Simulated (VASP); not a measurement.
Write the native input for VASP 6.6.1 that does the following.

```yaml
Task: single point
Functional: PBE
Potentials_or_basis: VASP PAW PBE potentials, release 64 (Be, S)
Cutoff: 520 eV
k_mesh: 6 × 6 × 6
Occupations: gaussian, width 0.01 eV
Spin: no spin polarisation
Dipole_correction: no
Further_INCAR_settings: ALGO = Normal; EDIFF = 1e-06; NBANDS = 11
```

The structure of BeS lies in POSCAR:

```
BeS
1.0
   -0.0876173026      2.4440611748      2.4440611748
    2.4440611748     -0.0876173026      2.4440611748
    2.4440611748      2.4440611748     -0.0876173026
Be S
1 1
Direct
   -0.0014494791     -0.0014494791     -0.0014494791
    0.2514494791      0.2514494791      0.2514494791
```

This cell differs from its parent crystal: epitaxial 111 strain +4.0%.

These files were run (other wordings do the same):

INCAR

```
PREC = Accurate
ENCUT = 520
EDIFF = 1E-6
ISMEAR = 0
SIGMA = 0.01
LREAL = False
LASPH = True
NELM = 80
ALGO = Normal
ISIF = 2
LWAVE = False
LCHARG = False
GGA = PE
NBANDS = 11
```

KPOINTS

```
Automatic mesh
0
Gamma
  6 6 6
```

Potentials or basis: VASP PAW PBE potentials, release 64 (Be, S).

The run is started by

```console
$ cat potpaw_PBE.64/Be/POTCAR potpaw_PBE.64/S/POTCAR > POTCAR
$ mpirun -np 1 vasp_std > vasp.out
```

Results of the run:

```json
{"Pressure": "-4.8 GPa", "Largest force": "0.015 eV/Å", "Band gap on the k mesh": "3.05 eV, indirect (least direct gap 4.82 eV)"}
```

Caveat: the cell differs from its parent crystal (epitaxial 111 strain +4.0%).

Run time: 17 s on 1 thread of Intel Xeon 8259CL, with other jobs on the host, peak memory 0.15 GiB.
